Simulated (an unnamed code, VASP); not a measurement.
One calculation of N, two programs

The input POSCAR:

```
N
1.0
    4.1672328106      0.0000000000      0.0000000000
   -2.0836164053      3.6089294775      0.0000000000
    0.0000000000      0.0000000000      7.0060035100
N
4
Direct
    0.6666666667      0.3333333333      0.6710699600
    0.6666666667      0.3333333333      0.8289300400
    0.3333333333      0.6666666667      0.1710699600
    0.3333333333      0.6666666667      0.3289300400
```

Contents of INCAR.step1:

```
  PREC = Accurate
  ENCUT = 520
  EDIFF = 1E-5
  ISMEAR = -1
  SIGMA = 0.05
  LREAL = F
  LASPH = T
  NELM = 60
  ALGO = Normal
  ISIF = 2
  LWAVE = T
  NBANDS = 18
  GGA = PE
```

Contents of INCAR.step2:

```
  PREC = Accurate
  ENCUT = 520
  EDIFF = 1E-7
  ISMEAR = -1
  SIGMA = 0.05
  LREAL = F
  LASPH = T
  NELM = 60
  ALGO = Normal
  ISIF = 2
  LWAVE = F
  LCHARG = T
  GGA = PE
  LHFCALC = T
  HFSCREEN = 0.2079
  PRECFOCK = Normal
  LELF = T
  LVHAR = T
  NBANDS = 18
  ISTART = 1
```

KPOINTS

```
regular mesh
0
Gamma
  4 4 2
```

The input input.yaml:

```yaml
crystal:
  lattice:
    - [4.1672328106, 0.0, 0.0]
    - [-2.0836164053, 3.6089294775, 0.0]
    - [0.0, 0.0, 7.00600351]
  atoms:
    - { symbol: "N", position: [0.6666666667, 0.3333333333, 0.67106996] }
    - { symbol: "N", position: [0.6666666667, 0.3333333333, 0.82893004] }
    - { symbol: "N", position: [0.3333333333, 0.6666666667, 0.17106996] }
    - { symbol: "N", position: [0.3333333333, 0.6666666667, 0.32893004] }
hamiltonian:
  xc: hse06
  pseudopotentials: { kind: paw }
kpoints:
  mp_grid: { grid: [4, 4, 2] }
  band_path:
    path:
      - [[0.0, 0.0, 0.0], [0.5, 0.0, 0.0], [0.3333333333, 0.3333333333, 0.0], [0.0, 0.0, 0.0], [0.0, 0.0, 0.5], [0.5, 0.0, 0.5], [0.3333333333, 0.3333333333, 0.5], [0.0, 0.0, 0.5]]
      - [[0.5, 0.0, 0.5], [0.5, 0.0, 0.0]]
      - [[0.3333333333, 0.3333333333, 0.0], [0.3333333333, 0.3333333333, 0.5]]
    npoints: 4
scf:
  occupations: { method: fermi_dirac, width: 0.05 }
  n_extra_bands: 10
output:
  forces: true
  stress: true
  eigenvalues: true
  fatbands: false
```

Alike in both runs: functional HSE06; k mesh 4 × 4 × 2; occupations fermi-dirac, width 0.05 eV; no spin polarisation.

|  | VASP | unnamed code |
| --- | --- | --- |
| version | VASP 6.6.1 | unnamed code |
| potentials or method | VASP PAW PBE potentials, release 64 (N) | unnamed-code PAW |
| plane-wave cutoff (eV) | 520 | 420 |
| valence electrons in the cell | 20 | 20 |
| task | single point | band structure |

The unnamed code gave:

* gap on the k mesh at the Fermi level (eV): 9.47
* least direct gap on the mesh (eV): 9.69
* pressure (GPa): -2.6
* traceless stress, the component that is largest in VASP (GPa): -5.62
* rms of the force components (eV/Å): 1.473

Question: Estimate VASP's values.

Answer: gap on the k mesh at the Fermi level (eV): 9.41; least direct gap on the mesh (eV): 9.63; pressure (GPa): -0.6; traceless stress, the component that is largest in VASP (GPa): -1.24; rms of the force components (eV/Å): 0.329.

Atom by atom the forces differ by 1.145 eV/Å (rms over components). One of these differences is far larger than is usual between the two programs; its cause wasn't traced.

The k mesh is coarse, so the values compare programs but aren't converged. Noted on VASP's run: the standard files for N, O and F lose accuracy on very short bonds. Noted on the unnamed code's run: the k mesh misses the band edges, so the gap on the mesh is wider than the one along the path.

How long it took:

|  | VASP | unnamed code |
| --- | --- | --- |
| wall time | not given | 94 s |
| run on | 1 core | 2 threads |
| processor | Intel Xeon Platinum 8259CL (Skylake/Cascade Lake) | Arm Neoverse V1 |
| launch command | `mpirun -np 1 vasp_std > vasp.out` | `dft run input.yaml --threads 2 --pin off --max-ram 5632MiB --backend cpu --events-out ev --progress --plain --runs-dir out` |

Each time is that of a single run on a host shared with other jobs, which can slow it. A run may also have computed things that aren't shown. The unnamed code was a development build. These times show the scale of the cost.
